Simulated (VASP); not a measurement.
Al3GaN4, 8 atoms in the cell. Symmetry: P-43m, No. 215, cubic system. Conventional cell: a = 4.467 Å, b = 4.467 Å, c = 4.467 Å, α = 90.00°, β = 90.00°, γ = 90.00°. Al (site symmetry -42m) has 4 N at 1.92 Å within 2.5 Å. Ga (site symmetry -43m) has 4 N at 1.98 Å within 2.6 Å. Within 2.5 Å of N (site symmetry 3m) lie 3 Al at 1.92 Å and 1 Ga at 1.98 Å.  This cell differs from its parent crystal: equal strain along all axes, cell held: +1.5 %, then relaxed in part.

* Program: VASP 6.6.1
* Task: single point
* Functional: r2SCAN
* Potentials or basis: VASP PAW PBE potentials, release 64 (Al, Ga_d, N)
* Cutoff: 520 eV
* k mesh: 6 × 6 × 6
* Occupations: gaussian, width 0.02 eV
* Spin: no spin polarisation
* Dipole correction: no
* Further INCAR settings: ALGO = Normal; EDIFF = 1e-06; NBANDS = 31

Potentials or basis: VASP PAW PBE potentials, release 64 (Al, Ga_d, N).

The run is started by

```bash
$ cat potpaw_PBE.64/Al/POTCAR potpaw_PBE.64/Ga_d/POTCAR potpaw_PBE.64/N/POTCAR > POTCAR
$ cp INCAR.step1 INCAR
$ mpirun -np 1 vasp_std > vasp.out
$ cp INCAR.step2 INCAR
$ mpirun -np 1 vasp_std > vasp.out
```

Hardware: 1 thread of Intel(R) Xeon(R) Platinum 8259CL CPU @ 2.50GHz (Skylake/Cascade Lake) (shared host).

Task: Estimate the wall time of this run.

Result: It took 2.8 min on 1 thread of Intel(R) Xeon(R) Platinum 8259CL CPU @ 2.50GHz (Skylake/Cascade Lake) (shared host), peak memory 0.24 GiB. Counts: k points 20.
